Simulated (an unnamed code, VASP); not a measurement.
CdF2: VASP beside the unnamed code

```
Cd F
1.0
     0.00000    2.95833    2.95833
     2.95833    0.00000    2.95833
     2.95833    2.95833    0.00000
Cd F
1 2
Cartesian
  0.0000 0.0000 0.0000
  1.4792 1.4792 1.4792
  4.4375 4.4375 4.4375
```

Alike in both runs: task single point; functional PBEsol; k mesh 6 × 6 × 6; occupations gaussian, width 0.1 eV; no spin polarisation.

```csv
,VASP,unnamed code
version,VASP 6.6.1,unnamed code
potentials or method,"VASP PAW PBE potentials, release 64 (Cd, F), cutoff 600 eV","scalar-relativistic, plane waves, PAW"
valence electrons in the cell,26,34
```

The unnamed code gave:

| Property | Result |
| --- | --- |
| gap on the k mesh at the Fermi level (eV) | 2.03 |
| least direct gap on the mesh (eV) | 2.50 |
| pressure (GPa) | -15.4 |

Task: Estimate VASP's values.

Result: gap on the k mesh at the Fermi level (eV): 2.01; least direct gap on the mesh (eV): 2.48; pressure (GPa): -15.4.

VASP's potentials were made for PBE, not for PBEsol. The functional is the same, so the differences come from potentials, cutoffs and numerics. VASP's potentials hold 26 valence electrons a cell and the unnamed code's 34, so a difference there can come from the potentials and not from the codes.

Cost of the runs:

- unnamed code: 2.6 s of wall time on 1 thread (processor not recorded), started by `dft run input.yaml --threads 1 --pin off --max-ram 1331MiB --backend cpu --events-out ev --progress --plain --runs-dir out`.

Each run was timed once on a host shared with other jobs, which can slow it. A run may also have computed things that aren't shown. The unnamed code was a development build. These times show the scale of the cost.
